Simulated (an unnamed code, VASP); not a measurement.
## Two plane-wave programs on InSe

The input INCAR:

```
ALGO     = Normal         # electronic algorithm
DIPOL    = 0.5 0.5 0.505
EDIFF    = 1E-6           # SCF threshold, eV
ENCUT    = 400            # plane-wave cutoff, eV
GGA      = PE             # functional
GGA_COMPAT= F            
IDIPOL   = 3            
ISIF     = 2              # what is computed and relaxed
ISMEAR   = 0              # smearing method
LASPH    = T              # aspherical terms in the spheres
LCHARG   = F              # write CHGCAR
LDIPOL   = T            
LREAL    = F              # projectors in reciprocal space
LWAVE    = F              # write WAVECAR
NBANDS   = 69             # bands
NELM     = 120            # most SCF steps
NELMDL   = -8           
PREC     = Accurate       # precision mode
SIGMA    = 0.05           # smearing width, eV
```

File KPOINTS:

```
k-points
0
Gamma
  15 15 1
```

Contents of POSCAR:

```
InSe
1.0
    4.0499987500      0.0000000000      0.0000000000
   -2.0249993800      3.5074018000      0.0000000000
    0.0000000000      0.0000000000     38.9412796480
Se In
6 6
Direct
    0.6666666669      0.3333333339      0.2182773673
    0.6666666669      0.3333333339      0.3469654811
    0.3333333339      0.6666666669      0.4356559431
    0.3333333339      0.6666666669      0.5657526887
    0.6666666669      0.3333333339      0.6655746655
    0.6666666669      0.3333333339      0.8044828988
    0.3333333339      0.6666666669      0.2421890073
    0.3333333339      0.6666666669      0.3230538410
    0.6666666669      0.3333333339      0.4595675832
    0.6666666669      0.3333333339      0.5325499503
    0.3333333339      0.6666666669      0.6987783311
    0.3333333339      0.6666666669      0.7712695839
```

Input for the unnamed code:

```yaml
crystal:
  lattice:
    - [4.04999875, 0.0, 0.0]
    - [-2.02499938, 3.5074018, 0.0]
    - [0.0, 0.0, 38.941279648]
  atoms:
    - { symbol: Se, position: [0.6666666669, 0.3333333339, 0.2182773673] }
    - { symbol: In, position: [0.3333333339, 0.6666666669, 0.2421890073] }
    - { symbol: In, position: [0.3333333339, 0.6666666669, 0.323053841] }
    - { symbol: Se, position: [0.6666666669, 0.3333333339, 0.3469654811] }
    - { symbol: Se, position: [0.3333333339, 0.6666666669, 0.4356559431] }
    - { symbol: In, position: [0.6666666669, 0.3333333339, 0.4595675832] }
    - { symbol: In, position: [0.6666666669, 0.3333333339, 0.5325499503] }
    - { symbol: Se, position: [0.3333333339, 0.6666666669, 0.5657526887] }
    - { symbol: Se, position: [0.6666666669, 0.3333333339, 0.6655746655] }
    - { symbol: In, position: [0.3333333339, 0.6666666669, 0.6987783311] }
    - { symbol: In, position: [0.3333333339, 0.6666666669, 0.7712695839] }
    - { symbol: Se, position: [0.6666666669, 0.3333333339, 0.8044828988] }
basis:
  ecutwfc: 420.0
  fft_grid_basis: typed
kpoints:
  mp_grid: { grid: [15, 15, 1] }
hamiltonian:
  xc: pbe
scf:
  occupations: { method: gaussian, width: 0.05 }
output:
  forces: true
  eigenvalues: true
  band_densities:
    - { e_range: [-2.2, -1.4] }
    - { e_range: [-1.4, -0.8] }
    - { e_range: [-0.8, -0.45] }
    - { e_range: [-0.45, 0.0] }
    - { e_range: [0.0, 0.4] }
    - { e_range: [0.4, 0.75] }
    - { e_range: [0.75, 1.35] }
    - { e_range: [1.35, 1.95] }
  band_residual_tolerance: 1.0e-05
  write_potential: true
  elf: true
  write_density: true
  volumetric_format: npy
efield:
  axis: 3
  dipole_correction: true
  ramp_width: 0.04
checkpoint:
  read: start.run
  write: ck
  compress: false
  write_wavefunctions: false
  write_every: 100000
```

Alike in both runs: task single point; functional PBE; k mesh 15 × 15 × 1; occupations gaussian, width 0.05 eV; no spin polarisation.

```csv
,VASP,unnamed code
version,VASP 6.6.1,unnamed code
potentials or method,"VASP PAW PBE potentials, release 64 (Se, In_d)","scalar-relativistic, plane waves, PAW"
plane-wave cutoff (eV),400,420
valence electrons in the cell,114,174
```

VASP gave:

| Property | Result |
| --- | --- |
| gap on the k mesh at the Fermi level (eV) | 0.32 |
| rms of the force components (eV/Å) | 0.979 |

Task: Which values does the unnamed code return?

Result: gap on the k mesh at the Fermi level (eV): 0.34; rms of the force components (eV/Å): 0.972.

VASP's potentials hold 114 valence electrons a cell and the unnamed code's 174, so a difference there can come from the potentials and not from the codes. The unnamed code's warnings: published levels not confirmed, xc potential rough in thin density.

How long it took:

|  | unnamed code | VASP |
| --- | --- | --- |
| wall time | 55 s | not given |
| run on | 2 threads | 1 core |
| processor | Intel Xeon 6975P-C (Granite Rapids) | virtual AMD Turin |
| launch command | `dft run input.yaml --threads 2 --pin off --max-ram 4423MiB --backend cpu --events-out ev --progress --plain --runs-dir out` | `mpirun -np 1 vasp_std > vasp.out` |

Each time is that of a single run on a shared host, so it is rough. A time includes anything else that the run computed. The unnamed code was a development build. These times show the scale of the cost.
